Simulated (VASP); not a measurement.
The system is BeTeS4.

```xyz
6
Lattice="5.4786 0.0000 0.0000 0.0000 5.4786 0.0000 0.0000 0.0000 5.3288" Properties=species:S:1:pos:R:3 pbc="T T T"
Be    2.7393    2.7393    0.0416
Te    2.7393    2.7393    2.5677
S     4.3853    4.3853    4.7149
S     1.0933    1.0933    4.7149
S     1.0933    4.3853    4.7149
S     4.3853    1.0933    4.7149
```

The cell was generated, and may not be a known phase.

```yaml
Program: VASP 6.6.1
Task: relaxation of cell and atoms
Functional: PBE
Potentials_or_basis: VASP PAW PBE potentials, release 64 (Be, Te, S)
Cutoff: 600 eV
k_mesh: 2 × 2 × 2
Occupations: gaussian, width 0.15 eV
Spin: no spin polarisation
```

At the start: pressure -0.3 GPa; volume 26.66 Å³/atom.

Problem. Where does the relaxation end?

Solution. Over 23 steps the energy falls by 138.8 meV/atom and the volume is 25.65 Å³/atom (-3.8 %); space group P4mm (No. 99, to 0.1 Å) before and after.

The path:
```tsv
step	energy change (eV)	largest force (eV/Å)	pressure (GPa)	volume (Å³)
1	0.0000	1.1446	-0.28	159.95
2	-0.2145	0.4199	-1.23	158.87
3	-0.2491	0.3058	-1.36	158.06
4	-0.3375	0.3114	0.35	151.79
5	-0.4041	0.8432	2.73	143.84
6	0.3066	2.1710	12.77	128.49
7	-0.3901	0.8276	2.96	143.22
8	-0.4245	0.8222	3.32	142.41
9	-0.4471	0.7513	5.17	139.98
10	-0.4571	0.6205	4.35	140.93
11	-0.5178	0.5489	3.88	142.41
12	-0.6572	0.3976	2.50	146.90
13	-0.7244	0.5804	0.03	156.14
14	-0.7343	0.5349	0.57	153.78
15	-0.7578	0.5346	0.14	154.58
16	-0.7832	0.4926	-0.94	156.69
17	-0.7997	0.3911	-0.59	155.38
18	-0.8168	0.1774	0.67	151.47
19	-0.8174	0.1477	0.44	152.11
20	-0.8228	0.1232	0.26	152.63
21	-0.8285	0.0916	-0.08	153.72
22	-0.8291	0.1195	-0.19	154.13
23	-0.8331	0.0542	0.04	153.88
```

Final structure:
```cif
data_structure
_symmetry_space_group_name_H-M 'P 1'
_symmetry_Int_Tables_number 1
_cell_length_a 5.3587
_cell_length_b 5.3587
_cell_length_c 5.3586
_cell_angle_alpha 90.000
_cell_angle_beta 90.000
_cell_angle_gamma 90.000
_cell_volume 153.88
loop_
_atom_site_label
_atom_site_type_symbol
_atom_site_fract_x
_atom_site_fract_y
_atom_site_fract_z
_atom_site_occupancy
Be1 Be 0.50000 0.50000 0.03467 1
Te1 Te 0.50000 0.50000 0.49449 1
S1 S 0.76238 0.76238 0.87491 1
S2 S 0.23762 0.23762 0.87491 1
S3 S 0.23762 0.76238 0.87491 1
S4 S 0.76238 0.23762 0.87491 1
```

Caveat: the k points lie up to 0.59 Å⁻¹ apart in the final cell, too coarse for converged energies and pressures of a metal; the relaxation stopped at a loose force limit of 0.08 eV/Å, so its end isn't a converged minimum.

Timing: the PBE cell relaxation behind this (6 atoms in its input) needed 8.1 min of wall time on one MPI rank of Intel Xeon 8481C. Command: `mpirun -np 1 vasp_std > vasp.out`. The host was shared, so the time is rough.
